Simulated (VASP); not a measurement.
PbSe2:

```
Pb Se
1.0
     2.01505    1.16339    5.71372
    -2.01505    1.16339    5.71372
     0.00000   -2.32678    5.71372
Pb Se
1 2
Cartesian
  0.0000 0.0000 0.0000
  0.0000 0.0000 4.0500
  0.0000 0.0000 13.0911
```

Base run:

```yaml
Program: VASP 6.6.1
Functional: r2SCAN
Potentials_or_basis: VASP PAW PBE potentials, release 64 (Pb_d, Se)
Cutoff: 550 eV
k_mesh: 6 × 6 × 6
Occupations: fermi-dirac, width 0.02 eV
Spin: no spin polarisation
```

Its results: band gap on the k mesh zero (bands 13 and 14 overlap by 0.54 eV); pressure 1.1 GPa.

Question: The run is repeated on the same cell with these changes: functional from r2SCAN to LDA; potentials or basis from VASP PAW PBE potentials, release 64 (Pb_d, Se) to VASP PAW LDA potentials, release 64 (Pb_d, Se); cutoff from 550 eV to 500 eV. What comes out?

Answer: Band gap on the k mesh zero (bands 13 and 14 overlap by 0.62 eV); pressure -2.0 GPa.

Caveats: semilocal functionals underestimate gaps, and a narrow one can read as zero; spin-orbit coupling is left out, which moves the levels of the heavy elements; the PAW data sets were made with another functional, which shifts forces and pressure a little (at least some runs).

Wall time of the runs with 3 atoms in the input: LDA single point, 90 s; r2SCAN single point, 5.7 min. They ran on one MPI rank of Intel Xeon 8481C. Launch command: `mpirun -np 1 vasp_std > vasp.out`. This isn't a like-for-like benchmark. The hosts were shared, so the times are rough.
